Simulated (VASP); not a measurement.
# Ta3BiO3 (R-3m) in VASP: single point with PBE

Aim: the single point of Ta3BiO3 with PBE.

Everything below comes from runs of VASP 6.6.1. Logs are shortened: lines on timing, memory, paths and dates and some standing lists are left out, and cuts for length are marked.

## (1) The cell of the first run

Symmetry: R-3m, No. 166, trigonal system. Conventional cell: a = 6.099 Å, b = 6.099 Å, c = 10.986 Å, α = 90.00°, β = 90.00°, γ = 120.00°. Ta (site symmetry 2/m) has 4 O at 2.54 Å and 2 Bi at 2.54 Å and 4 Ta at 3.05 Å within 3.4 Å. Within 3.4 Å of Bi (site symmetry -3m) lie 6 Ta at 2.54 Å and 6 O at 3.05 Å. Within 3.4 Å of O (site symmetry 2/m) lie 4 Ta at 2.54 Å and 2 Bi at 3.05 Å and 4 O at 3.05 Å.

The cell was generated, and may not be a known phase.

## (2) Single point, PBE

File INCAR:

```
PREC = Accurate
ENCUT = 600
EDIFF = 1E-6
ISMEAR = 0
SIGMA = 0.15
LREAL = False
LASPH = True
NELM = 120
ALGO = Normal
ISIF = 2
LWAVE = False
LCHARG = False
GGA = PE
NBANDS = 42
GGA_COMPAT = False
```

File KPOINTS:

```
Automatic mesh
0
Gamma
  3 3 3
```

File POSCAR:

```
Ta3BiO3
1.0
    3.0496889546      1.7607387389      3.6619796612
   -3.0496889546      1.7607387389      3.6619796612
    0.0000000000     -3.5214774778      3.6619796612
Ta Bi O
3 1 3
Direct
    0.5000000000      0.5000000000      0.0000000000
    0.0000000000      0.5000000000      0.5000000000
    0.5000000000      0.0000000000      0.5000000000
    0.5000000000      0.5000000000      0.5000000000
    0.0000000000      0.0000000000      0.5000000000
    0.5000000000      0.0000000000      0.0000000000
    0.0000000000      0.5000000000      0.0000000000
```

Potentials or basis: VASP PAW PBE potentials, release 64 (Ta_pv, Bi_d, O).

The run is started by

```console
> cat potpaw_PBE.64/Ta_pv/POTCAR potpaw_PBE.64/Bi_d/POTCAR potpaw_PBE.64/O/POTCAR > POTCAR
> mpirun -np 1 vasp_std > vasp.out
```

OUTCAR:

```text
PREC = Accurate
   ENCUT = 600
   EDIFF = 1E-6
   ISMEAR = 0
   LREAL = False
   LASPH = True
   NELM = 120
   ISIF = 2
   GGA = PE

 ion  position               nearest neighbor table
   1  0.500  0.500  0.000-   6 2.54   7 2.54   6 2.54   7 2.54   4 2.54   4 2.54   3 3.05   3 3.05
                             2 3.05   2 3.05
   2  0.000  0.500  0.500-   4 2.54   5 2.54   5 2.54   4 2.54   7 2.54   7 2.54   3 3.05   3 3.05
                             1 3.05   1 3.05
   3  0.500  0.000  0.500-   4 2.54   5 2.54   4 2.54   5 2.54   6 2.54   6 2.54   2 3.05   2 3.05
                             1 3.05   1 3.05
   4  0.500  0.500  0.500-   2 2.54   3 2.54   3 2.54   2 2.54   1 2.54   1 2.54
   5  0.000  0.000  0.500-   2 2.54   3 2.54   2 2.54   3 2.54
   6  0.500  0.000  0.000-   1 2.54   1 2.54   3 2.54   3 2.54
   7  0.000  0.500  0.000-   1 2.54   1 2.54   2 2.54   2 2.54

  LATTYP: Found a trigonal (rhomboedric) cell.
 ALAT       =     5.0804427627
 COS(alpha) =     0.2793274779

  Lattice vectors:

 A1 = (   3.0496889546,   1.7607387389,   3.6619796612)
 A2 = (  -3.0496889546,   1.7607387389,   3.6619796612)
 A3 = (   0.0000000000,  -3.5214774778,   3.6619796612)

Analysis of symmetry for initial positions (statically):
=====================================================================
 Subroutine PRICEL returns:
 Original cell was already a primitive cell.

 Routine SETGRP: Setting up the symmetry group for a
 trigonal (rhombohedral) supercell.

 Subroutine GETGRP returns: Found 12 space group operations
 (whereof 12 operations were pure point group operations)
 out of a pool of 12 trial point group operations.

The static configuration has the point symmetry D_3d.

Analysis of symmetry for dynamics (positions and initial velocities):
=====================================================================
 Subroutine PRICEL returns:
 Original cell was already a primitive cell.

 Routine SETGRP: Setting up the symmetry group for a
 trigonal (rhombohedral) supercell.

 Subroutine GETGRP returns: Found 12 space group operations
 (whereof 12 operations were pure point group operations)
 out of a pool of 12 trial point group operations.

The dynamic configuration has the point symmetry D_3d.

 Subroutine INISYM returns: Found 12 space group operations
 (whereof 12 operations are pure point group operations),
 and found     1 'primitive' translations

----------------------------------------------------------------------------------------

                                     Primitive cell

  volume of cell :     117.9825

  direct lattice vectors                    reciprocal lattice vectors
     3.049688955  1.760738739  3.661979661     0.163951146  0.094657238  0.091025446
    -3.049688955  1.760738739  3.661979661    -0.163951146  0.094657238  0.091025446
     0.000000000 -3.521477478  3.661979661     0.000000000 -0.189314477  0.091025446

  length of vectors
     5.080442763  5.080442763  5.080442763     0.210060951  0.210060951  0.210060951

  position of ions in fractional coordinates (direct lattice)
     0.500000000  0.500000000  0.000000000
     1.000000000  0.500000000  0.500000000
     0.500000000  1.000000000  0.500000000
     0.500000000  0.500000000  0.500000000
     0.000000000  0.000000000  0.500000000
     0.500000000  1.000000000  0.000000000
     1.000000000  0.500000000  0.000000000

  ion indices of the primitive-cell ions
   primitive index   ion index
                 1           1
                 2           2
                 3           3
                 4           4
                 5           5
                 6           6
                 7           7

----------------------------------------------------------------------------------------

 KPOINTS: Automatic mesh

Automatic generation of k-mesh.
 Grid dimensions read from file:
 generate k-points for:    3    3    3

 Generating k-lattice:

  Cartesian coordinates                     Fractional coordinates (reciprocal lattice)
     0.054650382  0.031552413  0.030341815     0.333333333  0.000000000  0.000000000
    -0.054650382  0.031552413  0.030341815     0.000000000  0.333333333  0.000000000
     0.000000000 -0.063104826  0.030341815     0.000000000  0.000000000  0.333333333

  Length of vectors
     0.070020317  0.070020317  0.070020317

  Shift w.r.t. Gamma in fractional coordinates (k-lattice)
     0.000000000  0.000000000  0.000000000

 Subroutine IBZKPT returns following result:
 ===========================================

 Found      6 irreducible k-points:

 Following reciprocal coordinates:
            Coordinates               Weight
  0.000000  0.000000  0.000000      1.000000
  0.333333  0.000000 -0.000000      6.000000
  0.333333  0.333333 -0.000000      6.000000
 -0.333333  0.333333  0.000000      6.000000
  0.333333  0.333333  0.333333      2.000000
 -0.333333  0.333333  0.333333      6.000000
   k-points           NKPTS =      6   k-points in BZ     NKDIM =      6   number of bands    NBANDS=     42
   number of dos      NEDOS =    301   number of ions     NIONS =      7
   total plane-waves  NPLWV =  74088
   dimension x,y,z NGX =    42 NGY =   42 NGZ =   42
   dimension x,y,z NGXF=    84 NGYF=   84 NGZF=   84
   ions per type =               3   1   3
   NGX,Y,Z   is equivalent  to a cutoff of  13.74, 13.74, 13.74 a.u.
   NGXF,Y,Z  is equivalent  to a cutoff of  27.49, 27.49, 27.49 a.u.
 SYSTEM =  unknown system
   PREC   = accura    normal or accurate (medium, high low for compatibility)
   ISTART =      0    job   : 0-new  1-cont  2-samecut
   ICHARG =      2    charge: 1-file 2-atom 10-const
   ISPIN  =      1    spin polarized calculation?
   LNONCOLLINEAR =      F non collinear calculations
   LSORBIT =      F    spin-orbit coupling
   LASPH  =      T    aspherical Exc in radial PAW
   ENCUT  =  600.0 eV  44.10 Ry    6.64 a.u.  10.15 10.15 10.15*2*pi/ulx,y,z
   NELM   =    120;   NELMIN=  2; NELMDL= -5     # of ELM steps
   EDIFF  = 0.1E-05   stopping-criterion for ELM
   LREAL  =      F    real-space projection
   EDIFFG = 0.1E-04   stopping-criterion for IOM
   NSW    =      0    number of steps for IOM
   IBRION =     -1    ionic relax: 0-MD 1-quasi-New 2-CG
   NFREE  =      0    steps in history (QN), initial steepest desc. (CG)
   ISIF   =      2    stress and relaxation
   ISYM   =      2    0-nonsym 1-usesym 2-fastsym
   POTIM  = 0.5000    time-step for ionic-motion
   TEBEG  =    0.0;   TEEND  =   0.0 temperature during run
   PSTRESS=    0.0 pullay stress
   NELECT =      66.0000    total number of electrons
   NUPDOWN=      -1.0000    fix difference up-down
   EMIN   =  10.00;   EMAX   =-10.00  energy-range for DOS
   EFERMI =   0.00;   METHOD = LEGACY
   ISMEAR =     0;   SIGMA  =   0.15  broadening in eV -4-tet -1-fermi 0-gaus
   EFERMI_NEDOS =   21; number of points for ismear=-14 and -15
   IALGO  =     38    algorithm
   IMIX   =      4    mixing-type and parameters
     AMIX     =   0.40;   BMIX     =  1.00
     AMIX_MAG =   1.60;   BMIX_MAG =  1.00
  volume/ion in A,a.u.               =      16.85       113.74
  Fermi-wavevector in a.u.,A,eV,Ry     =   1.348912  2.549074 24.756663  1.819563
  Thomas-Fermi vector in A             =   2.476542
   LORBIT       =      0    0 simple, 1 ext, 2 COOP (PROOUT), +10 PAW based schemes
   GGA     = PE    functional components
   LHFCALC =     F    Hartree Fock is set to
   AEXX    =    0.0000 exact exchange contribution
   IVDW    =     0    specifies the selected vdW correction
   LEPSILON=     F    determine dielectric tensor
   LRPA    =     F    only Hartree local field effects (RPA)
 non-spin polarized calculation
 Gauss-broadening in eV      SIGMA  =   0.15
  energy-cutoff  :      600.00
  volume of cell :      117.98
 maximum number of plane-waves:      3948
 NGX is ok and might be reduce to    42

 number of electron      65.9999981 magnetization

 Free energy of the ion-electron system (eV)
  ---------------------------------------------------
  ext. energy  EPLUGINS =         0.00000000
  ---------------------------------------------------
  free energy    TOTEN  =       -51.49354656 eV

  energy without entropy =      -51.45925442  energy(sigma->0) =      -51.47640049

 E-fermi :   5.1708     XC(G=0): -11.0258

 val. band max:        5.0551717267   @ k =   0.3333   0.3333  -0.0000
 cond. band min:       5.2504873852   @ k =  -0.3333   0.3333   0.0000
 fundamental gap:      0.1953156585
 Fermi energy:         5.1708232873

 k-point     1 :       0.0000    0.0000    0.0000
  band No.  band energies     occupation
      1     -30.4979      2.00000
      2     -30.3518      2.00000
      3     -30.3518      2.00000
      4     -30.3295      2.00000
      5     -30.2812      2.00000
      6     -30.2812      2.00000
[... 34 lines left out ...]
     41       7.1781      0.00000
     42       7.1808      0.00000

 k-point     2 :       0.3333    0.0000   -0.0000
  band No.  band energies     occupation
      1     -30.4164      2.00000
      2     -30.3352      2.00000
      3     -30.3196      2.00000
      4     -30.2982      2.00000
      5     -30.2853      2.00000
      6     -30.2806      2.00000
[... 34 lines left out ...]
     41       7.2784      0.00000
     42       7.5083      0.00000

 k-point     3 :       0.3333    0.3333   -0.0000
  band No.  band energies     occupation
      1     -30.4427      2.00000
      2     -30.3519      2.00000
      3     -30.3112      2.00000
      4     -30.2996      2.00000
      5     -30.2970      2.00000
      6     -30.2817      2.00000
[... 34 lines left out ...]
     41       7.9883      0.00000
     42       8.2044      0.00000

 k-point     4 :      -0.3333    0.3333    0.0000
  band No.  band energies     occupation
      1     -30.3548      2.00000
      2     -30.3150      2.00000
      3     -30.3098      2.00000
      4     -30.3006      2.00000
      5     -30.2979      2.00000
      6     -30.2880      2.00000
[... 34 lines left out ...]
     41       7.8337      0.00000
     42       8.0291      0.00000

 k-point     5 :       0.3333    0.3333    0.3333
  band No.  band energies     occupation
      1     -30.5379      2.00000
      2     -30.3762      2.00000
      3     -30.3618      2.00000
      4     -30.3618      2.00000
      5     -30.2971      2.00000
      6     -30.2971      2.00000
[... 34 lines left out ...]
     41       8.4062      0.00000
     42       8.4062      0.00000

 k-point     6 :      -0.3333    0.3333    0.3333
  band No.  band energies     occupation
      1     -30.4519      2.00000
      2     -30.3650      2.00000
      3     -30.3215      2.00000
      4     -30.3082      2.00000
      5     -30.2976      2.00000
      6     -30.2915      2.00000
[... 34 lines left out ...]
     41       8.1781      0.00000
     42       8.2453      0.00000

------------------------ aborting loop because EDIFF is reached ----------------------------------------

  FORCE on cell =-STRESS in cart. coord.  units (eV):
  Direction    XX          YY          ZZ          XY          YZ          ZX
  --------------------------------------------------------------------------------------
  -------------------------------------------------------------------------------------
  Total        0.5222943      0.5222943      0.0436629     -0.0000000     -0.0000000      0.0000000
  in kB        7.0926451      7.0926451      0.5929327     -0.0000000     -0.0000000      0.0000000
  external PRESSURE =       4.9260743 kB  Pullay stress =       0.0000000 kB

 VOLUME and BASIS-vectors are now :
 -----------------------------------------------------------------------------
  energy-cutoff  :      600.00
  volume of cell :      117.98
      direct lattice vectors                 reciprocal lattice vectors
     3.049688955  1.760738739  3.661979661     0.163951146  0.094657238  0.091025446
    -3.049688955  1.760738739  3.661979661    -0.163951146  0.094657238  0.091025446
     0.000000000 -3.521477478  3.661979661     0.000000000 -0.189314477  0.091025446

 POSITION                                       TOTAL-FORCE (eV/Angst)
 -----------------------------------------------------------------------------------
      0.00000      1.76074      3.66198        -0.000000     -0.000000     -0.000000
     -1.52484     -0.88037      3.66198         0.000000      0.000000     -0.000000
      1.52484     -0.88037      3.66198         0.000000     -0.000000     -0.000000
      0.00000      0.00000      5.49297         0.000000     -0.000000      0.000000
      0.00000     -1.76074      1.83099         0.000000      0.000000      0.000000
      1.52484      0.88037      1.83099        -0.000000     -0.000000      0.000000
     -1.52484      0.88037      1.83099         0.000000     -0.000000     -0.000000
 -----------------------------------------------------------------------------------
    total drift:                               -0.000000      0.000000     -0.000000

  FREE ENERGIE OF THE ION-ELECTRON SYSTEM (eV)
  ---------------------------------------------------
  free  energy   TOTEN  =       -51.4935465606 eV

  energy  without entropy=      -51.4592544189  energy(sigma->0) =      -51.47640049
```

It took 53 s on 1 thread of Intel Xeon 8481C, shared host; peak memory 0.27 GiB.

Results:

* Free energy: -51.4935 eV
* Pressure: 0.5 GPa
* Band gap on the k mesh: zero (bands 33 and 34 overlap by 0.45 eV)

Caveat: the k points lie up to 0.44 Å⁻¹ apart; spin-orbit coupling is left out, which moves the levels of the heavy elements.

The gap in the log of VASP goes by the Fermi energy; the results here count the filled bands.